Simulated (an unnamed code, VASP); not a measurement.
## TiAl2: VASP beside the unnamed code

```
Ti Al
1.0
     2.03557   -6.29421    0.00000
     2.03557    6.29421    0.00000
     0.00000    0.00000    3.82342
Ti Al
2 4
Direct
  0.65606 0.34394 0.00000
  0.34394 0.65606 0.00000
  0.00000 0.00000 0.00000
  0.82698 0.17302 0.50000
  0.17302 0.82698 0.50000
  0.50000 0.50000 0.50000
```

Change from the starting cell: volume 16.329 Å^3 an atom, stretch along c over the lengths across it, relative to the relaxed cell 0.9230.

Alike in both runs: task single point; functional LDA; k mesh 12 × 12 × 12; occupations gaussian, width 0.15 eV; no spin polarisation.

|  | VASP | unnamed code |
| --- | --- | --- |
| version | VASP 6.6.1 | unnamed code |
| potentials or method | VASP PAW LDA potentials, release 64 (Ti_sv, Al), cutoff 520 eV | scalar-relativistic, plane waves, PAW |
| valence electrons in the cell | 36 | 36 |

VASP gave:

- gap on the k mesh at the Fermi level (eV): none
- pressure (GPa): -7.7
- traceless stress, the component that is largest in VASP (GPa): 5.71
- rms of the force components (eV/Å): 0.084

Q: Which values does the unnamed code return?

A: gap on the k mesh at the Fermi level (eV): none; pressure (GPa): -7.9; traceless stress, the component that is largest in VASP (GPa): 5.71; rms of the force components (eV/Å): 0.085.

LDA's correlation is that of Perdew and Zunger in VASP and of Perdew and Wang (1992) in the unnamed code. Atom by atom the forces differ by 0.002 eV/Å (rms over components). A gap of «none» marks a metal or a gap that the smearing closes.

Cost of the runs:

|  | VASP | unnamed code |
| --- | --- | --- |
| wall time | not given | 15 s |
| run on | 1 core | 4 threads |
| processor | Intel Xeon 6975P-C (Granite Rapids) | Arm Neoverse V1 |
| launch command | `mpirun -np 1 vasp_std > vasp.out` | `dft run input.yaml --threads 4 --pin off --max-ram 8192MiB --backend cpu --events-out ev --progress --plain --runs-dir out` |

Each time is that of a single run on a shared host, so it is rough. A run may also have computed things that aren't shown. The unnamed code was a development build.
